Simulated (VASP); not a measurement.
# HfO2 (Fm-3m) in VASP: G0W0 quasiparticle levels with PBE

Aim: the G0W0 quasiparticle levels of HfO2 with PBE.

Program: VASP 6.6.1. These are calculated values, not measurements. Logs are shortened: lines on timing, memory, paths and dates and some standing lists are left out, and cuts for length are marked.

## 1. The cell of the first run

It takes space group Fm-3m (No. 225, cubic). The conventional cell has a = 5.058 Å, b = 5.058 Å, c = 5.058 Å, α = 90.00°, β = 90.00°, γ = 90.00°. Hf (site symmetry m-3m) has 8 O at 2.19 Å within 2.9 Å. Within 2.9 Å of O (site symmetry -43m) lie 4 Hf at 2.19 Å and 6 O at 2.53 Å.

## 2. G0W0 quasiparticle levels, PBE

POSCAR

```
HfO2
1.0
    0.0000000000      2.5291823190      2.5291823190
    2.5291823190      0.0000000000      2.5291823190
    2.5291823190      2.5291823190      0.0000000000
Hf O
1 2
Direct
    0.0000000000      0.0000000000      0.0000000000
    0.2500000000      0.2500000000      0.2500000000
    0.7500000000      0.7500000000      0.7500000000
```

INCAR.step1

```
SYSTEM = HfO2
  PREC = Accurate
  ENCUT = 500
  EDIFF = 1E-8
  ISMEAR = 0
  SIGMA = 0.01
  LREAL = .False.
  LASPH = .True.
  NELM = 100
  ALGO = Normal
  LWAVE = .True.
  LCHARG = .False.
  GGA = PE
```

INCAR.step2

```
SYSTEM = HfO2
  PREC = Accurate
  ENCUT = 500
  EDIFF = 1E-8
  ISMEAR = 0
  SIGMA = 0.01
  LREAL = .False.
  LASPH = .True.
  NELM = 1
  ALGO = Exact
  LWAVE = .True.
  LCHARG = .False.
  GGA = PE
  NBANDS = 55
  LOPTICS = .True.
  ISTART = 1
```

INCAR.step3

```
SYSTEM = HfO2
  PREC = Accurate
  ENCUT = 500
  EDIFF = 1E-8
  ISMEAR = 0
  SIGMA = 0.01
  LREAL = .False.
  LASPH = .True.
  ALGO = EVGW0
  LWAVE = .False.
  LCHARG = .False.
  GGA = PE
  NELMGW = 1
  NBANDS = 55
  ENCUTGW = 150.0
  NOMEGA = 96
  PRECFOCK = Fast
  ISTART = 1
  NBANDSGW = 20
  OMEGAMAX = 20
```

KPOINTS

```
Automatic mesh
0
Gamma
  6 6 6
  0 0 0
```

Potentials or basis: VASP PAW PBE potentials, release 64 (Hf_sv_GW, O_GW).

The run is started by

```sh
> cat potpaw_PBE.64/Hf_sv_GW/POTCAR potpaw_PBE.64/O_GW/POTCAR > POTCAR
> cp INCAR.step1 INCAR
> mpirun -np 1 vasp_std > vasp.out
> cp INCAR.step2 INCAR
> mpirun -np 1 vasp_std > vasp.out
> cp INCAR.step3 INCAR
> mpirun -np 1 vasp_std > vasp.out
```

OUTCAR:

```text
SYSTEM = HfO2
   PREC = Accurate
   ENCUT = 500
   EDIFF = 1E-8
   ISMEAR = 0
   LREAL = .False.
   LASPH = .True.
   GGA = PE
   NELMGW = 1
   ENCUTGW = 150.0
   PRECFOCK = Fast
   ISTART = 1

 ion  position               nearest neighbor table
   1  0.000  0.000  0.000-   3 2.19   3 2.19   3 2.19   2 2.19   2 2.19   2 2.19   3 2.19   2 2.19

   2  0.250  0.250  0.250-   1 2.19   1 2.19   1 2.19   1 2.19
   3  0.750  0.750  0.750-   1 2.19   1 2.19   1 2.19   1 2.19

  LATTYP: Found a face centered cubic cell.
 ALAT       =     5.0583646380

  Lattice vectors:

 A1 = (   0.0000000000,   2.5291823190,   2.5291823190)
 A2 = (   2.5291823190,   0.0000000000,   2.5291823190)
 A3 = (   2.5291823190,   2.5291823190,   0.0000000000)

Analysis of symmetry for initial positions (statically):
=====================================================================
 Subroutine PRICEL returns:
 Original cell was already a primitive cell.

 Routine SETGRP: Setting up the symmetry group for a
 face centered cubic supercell.

 Subroutine GETGRP returns: Found 48 space group operations
 (whereof 48 operations were pure point group operations)
 out of a pool of 48 trial point group operations.

The static configuration has the point symmetry O_h .

Analysis of symmetry for dynamics (positions and initial velocities):
=====================================================================
 Subroutine PRICEL returns:
 Original cell was already a primitive cell.

 Routine SETGRP: Setting up the symmetry group for a
 face centered cubic supercell.

 Subroutine GETGRP returns: Found 48 space group operations
 (whereof 48 operations were pure point group operations)
 out of a pool of 48 trial point group operations.

The dynamic configuration has the point symmetry O_h .

 Subroutine INISYM returns: Found 48 space group operations
 (whereof 48 operations are pure point group operations),
 and found     1 'primitive' translations

----------------------------------------------------------------------------------------

                                     Primitive cell

  volume of cell :      32.3572

  direct lattice vectors                    reciprocal lattice vectors
     0.000000000  2.529182319  2.529182319    -0.197692351  0.197692351  0.197692351
     2.529182319  0.000000000  2.529182319     0.197692351 -0.197692351  0.197692351
     2.529182319  2.529182319  0.000000000     0.197692351  0.197692351 -0.197692351

  length of vectors
     3.576803937  3.576803937  3.576803937     0.342413197  0.342413197  0.342413197

  position of ions in fractional coordinates (direct lattice)
     0.000000000  0.000000000  0.000000000
     0.250000000  0.250000000  0.250000000
     0.750000000  0.750000000  0.750000000

  ion indices of the primitive-cell ions
   primitive index   ion index
                 1           1
                 2           2
                 3           3

----------------------------------------------------------------------------------------

 KPOINTS: Automatic mesh

Automatic generation of k-mesh.
 Grid dimensions read from file:
 generate k-points for:    6    6    6

 Generating k-lattice:

  Cartesian coordinates                     Fractional coordinates (reciprocal lattice)
    -0.032948725  0.032948725  0.032948725     0.166666667  0.000000000  0.000000000
     0.032948725 -0.032948725  0.032948725     0.000000000  0.166666667  0.000000000
     0.032948725  0.032948725 -0.032948725     0.000000000  0.000000000  0.166666667

  Length of vectors
     0.057068866  0.057068866  0.057068866

  Shift w.r.t. Gamma in fractional coordinates (k-lattice)
     0.000000000  0.000000000  0.000000000

 Subroutine IBZKPT returns following result:
 ===========================================

 Found     16 irreducible k-points:

 Following reciprocal coordinates:
            Coordinates               Weight
  0.000000  0.000000  0.000000      1.000000
  0.166667  0.000000  0.000000      8.000000
  0.333333  0.000000  0.000000      8.000000
  0.500000  0.000000  0.000000      4.000000
  0.166667  0.166667  0.000000      6.000000
  0.333333  0.166667  0.000000     24.000000
[... 8 lines left out ...]
 -0.333333  0.333333  0.166667     24.000000
 -0.333333  0.500000  0.166667     12.000000
   k-points           NKPTS =     16   k-points in BZ     NKDIM =    216   number of bands    NBANDS=     55
   number of dos      NEDOS =    301   number of ions     NIONS =      3
   total plane-waves  NPLWV =  21952
   dimension x,y,z NGX =    28 NGY =   28 NGZ =   28
   dimension x,y,z NGXF=    56 NGYF=   56 NGZF=   56
   ions per type =               1   2
   NGX,Y,Z   is equivalent  to a cutoff of  13.01, 13.01, 13.01 a.u.
   NGXF,Y,Z  is equivalent  to a cutoff of  26.03, 26.03, 26.03 a.u.
 SYSTEM =  HfO2
   PREC   = accura    normal or accurate (medium, high low for compatibility)
   ISTART =      1    job   : 0-new  1-cont  2-samecut
   ICHARG =      0    charge: 1-file 2-atom 10-const
   ISPIN  =      1    spin polarized calculation?
   LNONCOLLINEAR =      F non collinear calculations
   LSORBIT =      F    spin-orbit coupling
   LASPH  =      T    aspherical Exc in radial PAW
   ENCUT  =  500.0 eV  36.75 Ry    6.06 a.u.   6.52  6.52  6.52*2*pi/ulx,y,z
   NELM   =     60;   NELMIN=  2; NELMDL=  0     # of ELM steps
   EDIFF  = 0.1E-07   stopping-criterion for ELM
   LREAL  =      F    real-space projection
   EDIFFG = 0.1E-06   stopping-criterion for IOM
   NSW    =      0    number of steps for IOM
   IBRION =     -1    ionic relax: 0-MD 1-quasi-New 2-CG
   NFREE  =      0    steps in history (QN), initial steepest desc. (CG)
   ISIF   =      0    stress and relaxation
   ISYM   =      3    0-nonsym 1-usesym 2-fastsym
   POTIM  = 0.5000    time-step for ionic-motion
   TEBEG  =    0.0;   TEEND  =   0.0 temperature during run
   PSTRESS=    0.0 pullay stress
   NELECT =      24.0000    total number of electrons
   NUPDOWN=      -1.0000    fix difference up-down
   EMIN   =  10.00;   EMAX   =-10.00  energy-range for DOS
   EFERMI =   0.00;   METHOD = LEGACY
   ISMEAR =     0;   SIGMA  =   0.01  broadening in eV -4-tet -1-fermi 0-gaus
   EFERMI_NEDOS =   21; number of points for ismear=-14 and -15
   IALGO  =     38    algorithm
   IMIX   =      4    mixing-type and parameters
     AMIX     =   0.40;   BMIX     =  1.00
     AMIX_MAG =   1.60;   BMIX_MAG =  1.00
  volume/ion in A,a.u.               =      10.79        72.79
  Fermi-wavevector in a.u.,A,eV,Ry     =   1.481910  2.800403 29.879166  2.196057
  Thomas-Fermi vector in A             =   2.595761
   LORBIT       =      0    0 simple, 1 ext, 2 COOP (PROOUT), +10 PAW based schemes
   GGA     = PE    functional components
   LHFCALC =     T    Hartree Fock is set to
   PRECFOCK=fast      Normal, Fast or Accurate (Low or Medium for compatibility)
   ENCUT4O =  -1.0   cutoff for four orbital integrals eV
   NKREDX  =     1    reduce k-point grid by
   NKREDY  =     1    reduce k-point grid by
   NKREDZ  =     1    reduce k-point grid by
   AEXX    =    1.0000 exact exchange contribution
   HFSCREEN=    0.0000 screening length (either q_TF or 0.3 A-1)
   HFSCREENC=   0.0000 screening length for correlation (either q_TF or 0.3 A-1)
   ENCUTFOCK=  -1.0 apply spherical cutoff to Coloumb kernel
   IVDW    =     0    specifies the selected vdW correction
   LEPSILON=     F    determine dielectric tensor
   LRPA    =     F    only Hartree local field effects (RPA)
   LRPAFORCE           =     F    calculate RPA forces
   ENCUTGW             = 150.0    cutoff for response function in eV
   ENCUTGWSOFT         = 120.0    soft cutoff for Coulomb kernel in GW response function in eV
   ENCUTLF             =  -1.0    cutoff for local field effects
   NELMGW              =     1    number of iterations in solving QP/BSE equation
   NELMHF              =     1    number of iterations in the inner HF iteration
   NKREDLFX            =     1    NKREDLFY  =   1   NKREDLFZ  =   1
 non-spin polarized calculation
 Gauss-broadening in eV      SIGMA  =   0.01
  energy-cutoff  :      500.00
  volume of cell :       32.36
 maximum number of plane-waves:       869
 NGX is ok and might be reduce to    28
  NGX = 16; NGY = 16; NGZ = 16
   NGX = 13   NGY = 13   NGZ = 13
 maximum number of plane-waves:       144

 QP shifts <psi_nk| G(iteration)W_0 |psi_nk>: iteration 1
 for sc-GW calculations column KS-energies equals QP-energies in previous step
 and V_xc(KS)=  KS-energies - (<T + V_ion + V_H > + <T+V_H+V_ion>^1  + <V_x>^1)

 k-point   1 :       0.0000    0.0000    0.0000
  band No.  KS-energies  QP-energies   sigma(KS)   V_xc(KS)     V^pw_x(r,r')   Z            occupation Imag(sigma)

      1     -54.0972     -54.8036     -21.9105     -20.6397     -35.0653       0.5559       2.0000       0.9335
      2     -22.5631     -24.4578     -21.8359     -19.3340     -28.0452       0.7573       2.0000       0.3080
      3     -22.5631     -24.4578     -21.8359     -19.3340     -28.0452       0.7573       2.0000       0.3080
      4     -22.5631     -24.4578     -21.8359     -19.3340     -28.0452       0.7573       2.0000       0.3080
      5     -11.7556     -13.1265     -20.5945     -18.5346     -30.3601       0.6655       2.0000       0.9044
      6      -8.6494     -10.2563     -22.8677     -20.7254     -32.0618       0.7500       2.0000       1.0083
[... 12 lines left out ...]
     19      21.2478      22.0392      -9.2914     -10.2400      -4.3020       0.8342       0.0000      -0.2517
     20      21.2478      22.0392      -9.2914     -10.2400      -4.3020       0.8342       0.0000      -0.2517

 k-point   2 :       0.1667    0.0000    0.0000
  band No.  KS-energies  QP-energies   sigma(KS)   V_xc(KS)     V^pw_x(r,r')   Z            occupation Imag(sigma)

      1     -54.0936     -54.8050     -21.9183     -20.6420     -35.0651       0.5574       2.0000       0.9420
      2     -22.6819     -24.5678     -21.7337     -19.2486     -28.0879       0.7589       2.0000       0.3777
      3     -22.5757     -24.4821     -21.8308     -19.3253     -28.0504       0.7609       2.0000       0.3163
      4     -22.5757     -24.4821     -21.8308     -19.3253     -28.0504       0.7609       2.0000       0.3163
      5     -11.3945     -12.7928     -20.8757     -18.7714     -30.4499       0.6645       2.0000       0.8884
      6      -8.9462     -10.5570     -22.6308     -20.4747     -31.8346       0.7471       2.0000       1.0121
[... 12 lines left out ...]
     19      20.4561      21.2678     -10.7988     -11.8041      -5.7082       0.8073       0.0000      -0.2393
     20      22.1766      23.1083      -9.6069     -10.7396      -4.5314       0.8226       0.0000      -0.2719

 k-point   3 :       0.3333    0.0000    0.0000
  band No.  KS-energies  QP-energies   sigma(KS)   V_xc(KS)     V^pw_x(r,r')   Z            occupation Imag(sigma)

      1     -54.0864     -54.8082     -21.9346     -20.6472     -35.0645       0.5606       2.0000       0.9582
      2     -22.9068     -24.8099     -21.5552     -19.0958     -28.1628       0.7738       2.0000       0.5012
      3     -22.6015     -24.5119     -21.8209     -19.3073     -28.0614       0.7600       2.0000       0.3326
      4     -22.6015     -24.5119     -21.8209     -19.3073     -28.0614       0.7600       2.0000       0.3326
      5     -10.7311     -12.1777     -21.3745     -19.2160     -30.7427       0.6702       2.0000       0.9022
      6      -9.3557     -10.9593     -22.3972     -20.2146     -31.4984       0.7347       2.0000       0.9756
[... 12 lines left out ...]
     19      19.3130      20.0410     -11.7173     -12.6344      -6.7929       0.7939       0.0000      -0.1815
     20      24.4790      25.5546     -10.1526     -11.4791      -4.7619       0.8109       0.0000      -0.3870
[... 265 lines left out ...]
 k-point  15 :      -0.3333    0.3333    0.1667
  band No.  KS-energies  QP-energies   sigma(KS)   V_xc(KS)     V^pw_x(r,r')   Z            occupation Imag(sigma)

      1     -54.0793     -54.8143     -21.9530     -20.6525     -35.0638       0.5651       2.0000       0.9737
      2     -22.9149     -24.8222     -21.5594     -19.0955     -28.1685       0.7741       2.0000       0.5055
      3     -22.8070     -24.7060     -21.6472     -19.1700     -28.1372       0.7666       2.0000       0.4474
      4     -22.6636     -24.5812     -21.7794     -19.2584     -28.0764       0.7607       2.0000       0.3697
      5      -9.9660     -11.5035     -22.0141     -19.8264     -31.1824       0.7028       2.0000       0.9296
      6      -9.6767     -11.2560     -22.2562     -20.0608     -31.2911       0.7194       2.0000       0.9356
[... 12 lines left out ...]
     19      20.6828      21.5422     -13.1571     -14.2190      -7.8880       0.8093       0.0000      -0.3150
     20      23.9366      25.0632     -11.5182     -12.9371      -5.9128       0.7940       0.0000      -0.4092

 k-point  16 :      -0.3333    0.5000    0.1667
  band No.  KS-energies  QP-energies   sigma(KS)   V_xc(KS)     V^pw_x(r,r')   Z            occupation Imag(sigma)

      1     -54.0781     -54.8170     -21.9565     -20.6530     -35.0637       0.5669       2.0000       0.9762
      2     -22.9546     -24.8369     -21.5196     -19.0810     -28.1933       0.7719       2.0000       0.5264
      3     -22.7802     -24.6898     -21.6779     -19.1830     -28.1229       0.7654       2.0000       0.4356
      4     -22.6922     -24.6152     -21.7583     -19.2343     -28.0806       0.7619       2.0000       0.3871
      5      -9.8898     -11.4358     -22.0714     -19.8892     -31.2917       0.7085       2.0000       0.9440
      6      -9.6600     -11.2437     -22.3052     -20.1036     -31.2572       0.7194       2.0000       0.9208
[... 12 lines left out ...]
     19      21.4011      22.2625     -13.2088     -14.2510      -7.7630       0.8266       0.0000      -0.4180
     20      21.8716      23.0629     -11.6143     -13.0990      -6.3305       0.8024       0.0000      -0.2754
```

It took 4.6 min on 1 thread of Intel Xeon 6975P-C (Granite Rapids), shared host; peak memory 0.46 GiB.

Results:

* Quasiparticle gap: 5.06 eV
* Least direct quasiparticle gap: 5.06 eV
* Band gap of the starting levels on the mesh: 3.81 eV
* Least direct gap of the starting levels on the mesh: 3.81 eV

Caveat: bands, screening cutoff and mesh are small and nothing is extrapolated, so the quasiparticle values aren't converged; spin-orbit coupling is left out, which moves the levels of the heavy elements.
